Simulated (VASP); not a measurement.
# Mo2Se2S (P-3m1) in VASP: a series of runs

The runs below take Mo2Se2S through single point, with PBE.

All numbers are computed with VASP 6.6.1; they aren't measurements. Logs are shortened: lines on timing, memory, paths and dates and some standing lists are left out, and cuts for length are marked.

## (1) The cell of the first run

The structure is trigonal, space group P-3m1 (No. 164). The conventional cell has a = 4.209 Å, b = 4.209 Å, c = 7.118 Å, α = 90.00°, β = 90.00°, γ = 120.00°. Mo (site symmetry 3m) has 3 S at 2.51 Å and 4 Se at 2.56 to 2.75 Å and 3 Mo at 2.74 Å within 3.3 Å. Within 3.4 Å of Se (site symmetry 3m) lie 4 Mo at 2.56 to 2.75 Å and 3 S at 3.10 Å. S (site symmetry -3m) has 6 Mo at 2.51 Å and 6 Se at 3.10 Å within 3.3 Å.

## (2) Single point, PBE, collinear spin, ferromagnetic start

File INCAR:

```
SYSTEM = Mo2Se2S
ALGO     = Normal         ! electronic algorithm
EDIFF    = 1E-6           ! SCF threshold, eV
ENCUT    = 500            ! plane-wave cutoff, eV
GGA      = PE             ! functional
GGA_COMPAT= .FALSE.      
ISIF     = 2              ! what is computed and relaxed
ISMEAR   = 0              ! smearing method
ISPIN    = 2              ! spin polarisation
LASPH    = .TRUE.         ! aspherical terms in the spheres
LCHARG   = .FALSE.        ! write CHGCAR
LMAXMIX  = 4              ! l up to which the mixer works
LORBIT   = 11             ! projections on sites
LREAL    = .FALSE.        ! projectors in reciprocal space
LWAVE    = .FALSE.        ! write WAVECAR
MAGMOM   = 1 1 0 0 0      ! initial moments
NBANDS   = 35             ! bands
NELM     = 200            ! most SCF steps
PREC     = Accurate       ! precision mode
SIGMA    = 0.15           ! smearing width, eV
```

File KPOINTS:

```
k-points
0
G
  3 3 2
  0 0 0
```

File POSCAR:

```
Mo2Se2S
1.0
    4.2092577032      0.0000000000      0.0000000000
   -2.1046288516      3.6453241020      0.0000000000
    0.0000000000      0.0000000000      7.1177879674
Mo Se S
2 2 1
Direct
    0.3333333333      0.6666666667      0.0895543352
    0.6666666667      0.3333333333      0.9104456648
    0.6666666667      0.3333333333      0.2694923166
    0.3333333333      0.6666666667      0.7305076834
    0.0000000000      0.0000000000      0.0000000000
```

Potentials or basis: VASP PAW PBE potentials, release 64 (Mo_sv, Se, S).

The run is started by

```console
$ cat potpaw_PBE.64/Mo_sv/POTCAR potpaw_PBE.64/Se/POTCAR potpaw_PBE.64/S/POTCAR > POTCAR
$ mpirun -np 1 vasp_std > vasp.out
```

OUTCAR:

```text
SYSTEM = Mo2Se2S
   EDIFF = 1E-6
   ENCUT = 500
   GGA = PE
   ISIF = 2
   ISMEAR = 0
   ISPIN = 2
   LASPH = .TRUE.
   LORBIT = 11
   LREAL = .FALSE.
   NELM = 200
   PREC = Accurate

 ion  position               nearest neighbor table
   1  0.333  0.667  0.090-   5 2.51   5 2.51   5 2.51   4 2.56   2 2.74   2 2.74   2 2.74   3 2.75
                             3 2.75   3 2.75
   2  0.667  0.333  0.910-   5 2.51   5 2.51   5 2.51   3 2.56   1 2.74   1 2.74   1 2.74   4 2.75
                             4 2.75   4 2.75
   3  0.667  0.333  0.269-   2 2.56   1 2.75   1 2.75   1 2.75
   4  0.333  0.667  0.731-   1 2.56   2 2.75   2 2.75   2 2.75
   5  0.000  0.000  0.000-   1 2.51   2 2.51   1 2.51   2 2.51   2 2.51   1 2.51

  LATTYP: Found a hexagonal cell.
 ALAT       =     4.2092577032
 C/A-ratio  =     1.6909841281

  Lattice vectors:

 A1 = (   4.2092577032,   0.0000000000,   0.0000000000)
 A2 = (  -2.1046288516,   3.6453241020,   0.0000000000)
 A3 = (   0.0000000000,   0.0000000000,   7.1177879674)

Analysis of symmetry for initial positions (statically):
=====================================================================
 Subroutine PRICEL returns:
 Original cell was already a primitive cell.

 Routine SETGRP: Setting up the symmetry group for a
 hexagonal supercell.

 Subroutine GETGRP returns: Found 12 space group operations
 (whereof 12 operations were pure point group operations)
 out of a pool of 24 trial point group operations.

The static configuration has the point symmetry D_3d.

Analysis of symmetry for dynamics (positions and initial velocities):
=====================================================================
 Subroutine PRICEL returns:
 Original cell was already a primitive cell.

 Routine SETGRP: Setting up the symmetry group for a
 hexagonal supercell.

 Subroutine GETGRP returns: Found 12 space group operations
 (whereof 12 operations were pure point group operations)
 out of a pool of 24 trial point group operations.

The dynamic configuration has the point symmetry D_3d.

Analysis of structural, dynamic, and magnetic symmetry:
=====================================================================
 Subroutine PRICEL returns:
 Original cell was already a primitive cell.

 Routine SETGRP: Setting up the symmetry group for a
 hexagonal supercell.

 Subroutine GETGRP returns: Found 12 space group operations
 (whereof 12 operations were pure point group operations)
 out of a pool of 24 trial point group operations.

The overall configuration has the point symmetry D_3d.

 Subroutine INISYM returns: Found 12 space group operations
 (whereof 12 operations are pure point group operations),
 and found     1 'primitive' translations

----------------------------------------------------------------------------------------

                                     Primitive cell

  volume of cell :     109.2161

  direct lattice vectors                    reciprocal lattice vectors
     4.209257703  0.000000000  0.000000000     0.237571579  0.137162015  0.000000000
    -2.104628852  3.645324102  0.000000000     0.000000000  0.274324030  0.000000000
     0.000000000  0.000000000  7.117787967     0.000000000  0.000000000  0.140493086

  length of vectors
     4.209257703  4.209257703  7.117787967     0.274324030  0.274324030  0.140493086

  position of ions in fractional coordinates (direct lattice)
     0.333333333  0.666666667  0.089554335
     0.666666667  0.333333333  0.910445665
     0.666666667  0.333333333  0.269492317
     0.333333333  0.666666667  0.730507683
     0.000000000  0.000000000  0.000000000

  ion indices of the primitive-cell ions
   primitive index   ion index
                 1           1
                 2           2
                 3           3
                 4           4
                 5           5

----------------------------------------------------------------------------------------

 KPOINTS: k-points

Automatic generation of k-mesh.
 Grid dimensions read from file:
 generate k-points for:    3    3    2

 Generating k-lattice:

  Cartesian coordinates                     Fractional coordinates (reciprocal lattice)
     0.079190526  0.045720672  0.000000000     0.333333333  0.000000000  0.000000000
     0.000000000  0.091441343  0.000000000     0.000000000  0.333333333  0.000000000
     0.000000000  0.000000000  0.070246543     0.000000000  0.000000000  0.500000000

  Length of vectors
     0.091441343  0.091441343  0.070246543

  Shift w.r.t. Gamma in fractional coordinates (k-lattice)
     0.000000000  0.000000000  0.000000000

 Subroutine IBZKPT returns following result:
 ===========================================

 Found      6 irreducible k-points:

 Following reciprocal coordinates:
            Coordinates               Weight
  0.000000  0.000000  0.000000      1.000000
  0.333333 -0.000000  0.000000      6.000000
  0.333333  0.333333  0.000000      2.000000
  0.000000  0.000000  0.500000      1.000000
  0.333333 -0.000000  0.500000      6.000000
  0.333333  0.333333  0.500000      2.000000
   k-points           NKPTS =      6   k-points in BZ     NKDIM =      6   number of bands    NBANDS=     35
   number of dos      NEDOS =    301   number of ions     NIONS =      5
   total plane-waves  NPLWV =  55296
   dimension x,y,z NGX =    32 NGY =   32 NGZ =   54
   dimension x,y,z NGXF=    64 NGYF=   64 NGZF=  108
   ions per type =               2   2   1
   NGX,Y,Z   is equivalent  to a cutoff of  12.64, 12.64, 12.61 a.u.
   NGXF,Y,Z  is equivalent  to a cutoff of  25.28, 25.28, 25.22 a.u.
 SYSTEM =  Mo2Se2S
   PREC   = accura    normal or accurate (medium, high low for compatibility)
   ISTART =      0    job   : 0-new  1-cont  2-samecut
   ICHARG =      2    charge: 1-file 2-atom 10-const
   ISPIN  =      2    spin polarized calculation?
   LNONCOLLINEAR =      F non collinear calculations
   LSORBIT =      F    spin-orbit coupling
   LASPH  =      T    aspherical Exc in radial PAW
   ENCUT  =  500.0 eV  36.75 Ry    6.06 a.u.   7.67  7.67 12.98*2*pi/ulx,y,z
   NELM   =    200;   NELMIN=  2; NELMDL= -5     # of ELM steps
   EDIFF  = 0.1E-05   stopping-criterion for ELM
   LREAL  =      F    real-space projection
   EDIFFG = 0.1E-04   stopping-criterion for IOM
   NSW    =      0    number of steps for IOM
   IBRION =     -1    ionic relax: 0-MD 1-quasi-New 2-CG
   NFREE  =      0    steps in history (QN), initial steepest desc. (CG)
   ISIF   =      2    stress and relaxation
   ISYM   =      2    0-nonsym 1-usesym 2-fastsym
   POTIM  = 0.5000    time-step for ionic-motion
   TEBEG  =    0.0;   TEEND  =   0.0 temperature during run
   PSTRESS=    0.0 pullay stress
   NELECT =      46.0000    total number of electrons
   NUPDOWN=      -1.0000    fix difference up-down
   EMIN   =  10.00;   EMAX   =-10.00  energy-range for DOS
   EFERMI =   0.00;   METHOD = LEGACY
   ISMEAR =     0;   SIGMA  =   0.15  broadening in eV -4-tet -1-fermi 0-gaus
   EFERMI_NEDOS =   21; number of points for ismear=-14 and -15
   IALGO  =     38    algorithm
   IMIX   =      4    mixing-type and parameters
     AMIX     =   0.40;   BMIX     =  1.00
     AMIX_MAG =   1.60;   BMIX_MAG =  1.00
  volume/ion in A,a.u.               =      21.84       147.41
  Fermi-wavevector in a.u.,A,eV,Ry     =   1.227153  2.318982 20.489058  1.505903
  Thomas-Fermi vector in A             =   2.362127
   LORBIT       =     11    0 simple, 1 ext, 2 COOP (PROOUT), +10 PAW based schemes
   GGA     = PE    functional components
   LHFCALC =     F    Hartree Fock is set to
   AEXX    =    0.0000 exact exchange contribution
   IVDW    =     0    specifies the selected vdW correction
   LEPSILON=     F    determine dielectric tensor
   LRPA    =     F    only Hartree local field effects (RPA)
 spin polarized calculation
 Gauss-broadening in eV      SIGMA  =   0.15
  energy-cutoff  :      500.00
  volume of cell :      109.22
 maximum number of plane-waves:      2791
 NGX is ok and might be reduce to    32
   NGX = 15   NGY = 15   NGZ = 25

 number of electron      46.0000001 magnetization       0.0001164

 Free energy of the ion-electron system (eV)
  ---------------------------------------------------
  ext. energy  EPLUGINS =         0.00000000
  ---------------------------------------------------
  free energy    TOTEN  =       -34.48446948 eV

  energy without entropy =      -34.44502599  energy(sigma->0) =      -34.46474773

 E-fermi :   6.4460     XC(G=0):  -9.9746

 val. band max:        6.0924322520   @ k =   0.3333  -0.0000   0.5000
 cond. band min:       6.5494980995   @ k =   0.3333   0.3333   0.0000
 fundamental gap:      0.4570658475
 Fermi energy:         6.4460476221

 spin component 1

 k-point     1 :       0.0000    0.0000    0.0000
  band No.  band energies     occupation
      1     -55.4854      1.00000
      2     -55.3213      1.00000
      3     -29.7624      1.00000
      4     -29.7624      1.00000
      5     -29.6019      1.00000
      6     -29.4408      1.00000
[... 217 lines left out ...]
     34      13.5745      0.00000
     35      13.5745      0.00000
 Fermi energy:         6.4460476221

 spin component 2

 k-point     1 :       0.0000    0.0000    0.0000
  band No.  band energies     occupation
      1     -55.4853      1.00000
      2     -55.3212      1.00000
      3     -29.7623      1.00000
      4     -29.7623      1.00000
      5     -29.6018      1.00000
      6     -29.4408      1.00000
[... 217 lines left out ...]
     34      13.5745      0.00000
     35      13.5745      0.00000

------------------------ aborting loop because EDIFF is reached ----------------------------------------

  FORCE on cell =-STRESS in cart. coord.  units (eV):
  Direction    XX          YY          ZZ          XY          YZ          ZX
  --------------------------------------------------------------------------------------
  -------------------------------------------------------------------------------------
  Total        0.1832236      0.1832236      0.3835493      0.0000000      0.0000000      0.0000000
  in kB        2.6878510      2.6878510      5.6265878      0.0000000      0.0000000      0.0000000
  external PRESSURE =       3.6674300 kB  Pullay stress =       0.0000000 kB

 VOLUME and BASIS-vectors are now :
 -----------------------------------------------------------------------------
  energy-cutoff  :      500.00
  volume of cell :      109.22
      direct lattice vectors                 reciprocal lattice vectors
     4.209257703  0.000000000  0.000000000     0.237571579  0.137162015  0.000000000
    -2.104628852  3.645324102  0.000000000     0.000000000  0.274324030  0.000000000
     0.000000000  0.000000000  7.117787967     0.000000000  0.000000000  0.140493086

 POSITION                                       TOTAL-FORCE (eV/Angst)
 -----------------------------------------------------------------------------------
     -0.00000      2.43022      0.63743         0.000000      0.000000     -0.025478
      2.10463      1.21511      6.48036        -0.000000     -0.000000      0.025478
      2.10463      1.21511      1.91819        -0.000000     -0.000000      0.025935
     -0.00000      2.43022      5.19960        -0.000000      0.000000     -0.025935
      0.00000      0.00000      0.00000        -0.000000      0.000000      0.000000
 -----------------------------------------------------------------------------------
    total drift:                               -0.000000      0.000000     -0.000000

  FREE ENERGIE OF THE ION-ELECTRON SYSTEM (eV)
  ---------------------------------------------------
  free  energy   TOTEN  =       -34.4844694769 eV

  energy  without entropy=      -34.4450259874  energy(sigma->0) =      -34.46474773

 total charge

# of ion       s       p       d       tot
------------------------------------------
    1        2.276   6.163   3.987  12.426
    2        2.276   6.163   3.987  12.426
    3        1.481   2.273   0.050   3.805
    4        1.481   2.273   0.050   3.805
    5        1.340   2.363   0.000   3.702
--------------------------------------------------
tot          8.855  19.235   8.074  36.163

 magnetization (x)

# of ion       s       p       d       tot
------------------------------------------
    1        0.000   0.000   0.000   0.000
    2        0.000   0.000   0.000   0.000
    3       -0.000  -0.000   0.000  -0.000
    4       -0.000  -0.000   0.000  -0.000
    5       -0.000  -0.000   0.000  -0.000
--------------------------------------------------
tot         -0.000  -0.000   0.000   0.000
```

Wall time 61 s (1 thread of Intel Xeon 6975P-C, shared host); peak memory 0.27 GiB.

Results:

```
Free energy                                           : -34.4845 eV
Pressure                                              : 0.4 GPa
Largest force                                         : 0.026 eV/Å
Band gap on the k mesh                                : zero (filled and empty bands overlap)
Net moment                                            : 0.00 μB per cell
Valence electrons inside the program's atomic spheres : Mo 12.43; Se 3.81; S 3.70
```

Forces on the atoms (eV/Å):
```
Mo   0.000  0.000 -0.025
Mo   0.000  0.000  0.025
Se   0.000  0.000  0.026
Se   0.000  0.000 -0.026
S    0.000  0.000  0.000
```

Stress tensor (GPa, compression positive):
```
0.27 0.00 0.00
0.00 0.27 0.00
0.00 0.00 0.56
```

Caveat: the k points lie up to 0.57 Å⁻¹ apart; this functional lacks dispersion, which binds the layers, so the pressure and a relaxed spacing across them are unreliable.

## (3) Single point, PBE, collinear spin, ferromagnetic start

This run uses another cell than the first one, of 22.62 Å³/atom, 1.036 times its volume.

File INCAR:

```
ALGO = Normal ; EDIFF = 1E-6
ENCUT = 500 ; GGA = PE
GGA_COMPAT = F ; ISIF = 2
ISMEAR = 0 ; ISPIN = 2
LASPH = T ; LCHARG = F
LMAXMIX = 4 ; LORBIT = 11
LREAL = F ; LWAVE = F
MAGMOM = 1 1 0 0 0 ; NBANDS = 35
NELM = 200 ; PREC = Accurate
SIGMA = 0.15
```

File KPOINTS:

```
k-points
0
Gamma
  3 3 2
```

File POSCAR:

```
Mo2Se2S
1.0
    4.2099567495      0.0000000027      0.0000000000
   -2.1049783770      3.6459294925      0.0000000000
    0.0000000000      0.0000000000      7.3682322998
Mo Se S
2 2 1
Direct
    0.3333333333      0.6666666667      0.0860920851
    0.6666666667      0.3333333333      0.9139079149
    0.3333333333      0.6666666667      0.7391258359
    0.6666666667      0.3333333333      0.2608741641
    0.0000000000      0.0000000000      0.0000000000
```

Potentials or basis: VASP PAW PBE potentials, release 64 (Mo_sv, Se, S).

The run is started by

```console
$ cat potpaw_PBE.64/Mo_sv/POTCAR potpaw_PBE.64/Se/POTCAR potpaw_PBE.64/S/POTCAR > POTCAR
$ mpirun -np 1 vasp_std > vasp.out
```

OUTCAR:

```text
EDIFF = 1E-6
   ENCUT = 500
   GGA = PE
   ISIF = 2
   ISMEAR = 0
   ISPIN = 2
   LASPH = T
   LORBIT = 11
   LREAL = F
   NELM = 200
   PREC = Accurate

 ion  position               nearest neighbor table
   1  0.333  0.667  0.086-   5 2.51   5 2.51   5 2.51   3 2.56   2 2.74   2 2.74   2 2.74   4 2.75
                             4 2.75   4 2.75
   2  0.667  0.333  0.914-   5 2.51   5 2.51   5 2.51   4 2.56   1 2.74   1 2.74   1 2.74   3 2.75
                             3 2.75   3 2.75
   3  0.333  0.667  0.739-   1 2.56   2 2.75   2 2.75   2 2.75
[... 673 lines left out ...]
    -2.104978377  3.645929493  0.000000000    -0.000000000  0.274278480  0.000000000
     0.000000000  0.000000000  7.368232300     0.000000000  0.000000000  0.135717762

 POSITION                                       TOTAL-FORCE (eV/Angst)
 -----------------------------------------------------------------------------------
     -0.00000      2.43062      0.63435        -0.000000      0.000000      0.019370
      2.10498      1.21531      6.73389         0.000000     -0.000000     -0.019370
     -0.00000      2.43062      5.44605        -0.000000      0.000000     -0.006596
      2.10498      1.21531      1.92218        -0.000000     -0.000000      0.006596
      0.00000      0.00000      0.00000         0.000000      0.000000      0.000000
 -----------------------------------------------------------------------------------
    total drift:                               -0.000000      0.000000      0.000000

  FREE ENERGIE OF THE ION-ELECTRON SYSTEM (eV)
  ---------------------------------------------------
  free  energy   TOTEN  =       -34.4918334048 eV

  energy  without entropy=      -34.4523772632  energy(sigma->0) =      -34.47210533

 total charge

# of ion       s       p       d       tot
------------------------------------------
    1        2.276   6.163   3.986  12.424
    2        2.276   6.163   3.986  12.424
    3        1.481   2.273   0.049   3.803
    4        1.481   2.273   0.049   3.803
    5        1.340   2.363   0.000   3.703
--------------------------------------------------
tot          8.854  19.235   8.070  36.158

 magnetization (x)

# of ion       s       p       d       tot
------------------------------------------
    1        0.000   0.000   0.000   0.000
    2        0.000   0.000   0.000   0.000
    3       -0.000  -0.000   0.000  -0.000
    4       -0.000  -0.000   0.000  -0.000
    5       -0.000  -0.000   0.000  -0.000
--------------------------------------------------
tot          0.000  -0.000   0.000   0.000
```

OSZICAR:

```text
N       E                     dE             d eps       ncg     rms          rms(c)
DAV:   1     0.368988582568E+03    0.36899E+03   -0.24954E+04   936   0.117E+03
DAV:   2    -0.195734305358E+02   -0.38856E+03   -0.36915E+03   991   0.327E+02
DAV:   3    -0.359004953669E+02   -0.16327E+02   -0.15941E+02  1037   0.606E+01
DAV:   4    -0.361596288349E+02   -0.25913E+00   -0.25846E+00  1009   0.777E+00
DAV:   5    -0.361644885101E+02   -0.48597E-02   -0.48566E-02  1003   0.102E+00    0.269E+01
DAV:   6    -0.347279682452E+02    0.14365E+01   -0.60096E+00   945   0.153E+01    0.980E+00
DAV:   7    -0.346000060896E+02    0.12796E+00   -0.14466E+00   952   0.741E+00    0.677E+00
DAV:   8    -0.344918576755E+02    0.10815E+00   -0.25191E-01   906   0.319E+00    0.192E+00
DAV:   9    -0.344914952497E+02    0.36243E-03   -0.35000E-02   960   0.944E-01    0.513E-01
DAV:  10    -0.344911784488E+02    0.31680E-03   -0.47095E-03   907   0.422E-01    0.244E-01
DAV:  11    -0.344915002822E+02   -0.32183E-03   -0.47733E-04   964   0.120E-01    0.890E-02
DAV:  12    -0.344917269406E+02   -0.22666E-03   -0.20707E-04   882   0.663E-02    0.410E-02
DAV:  13    -0.344917931395E+02   -0.66199E-04   -0.44416E-05   908   0.326E-02    0.206E-02
DAV:  14    -0.344918239720E+02   -0.30833E-04   -0.22730E-05   783   0.189E-02    0.104E-02
DAV:  15    -0.344918308694E+02   -0.68973E-05   -0.53905E-06   853   0.111E-02    0.373E-03
DAV:  16    -0.344918329501E+02   -0.20808E-05   -0.14727E-06   744   0.543E-03    0.187E-03
DAV:  17    -0.344918334048E+02   -0.45467E-06   -0.27373E-07   689   0.249E-03
   1 F= -.34491833E+02 E0= -.34472105E+02  d E =-.394561E-01  mag=     0.0001
```

Wall time 61 s (1 thread of Intel Xeon 6975P-C, shared host); peak memory 0.28 GiB.

Results:

* Free energy: -34.4918 eV
* Pressure: 0.2 GPa
* Largest force: 0.019 eV/Å
* Band gap on the k mesh: zero (filled and empty bands overlap)
* Net moment: 0.00 μB per cell
* Valence electrons inside the program's atomic spheres: Mo 12.42; Se 3.80; S 3.70

Forces on the atoms (eV/Å):
```
Mo   0.000  0.000  0.019
Mo   0.000  0.000 -0.019
Se   0.000  0.000 -0.007
Se   0.000  0.000  0.007
S    0.000  0.000  0.000
```

Caveat: the k points lie up to 0.57 Å⁻¹ apart; this functional lacks dispersion, which binds the layers, so the pressure and a relaxed spacing across them are unreliable.
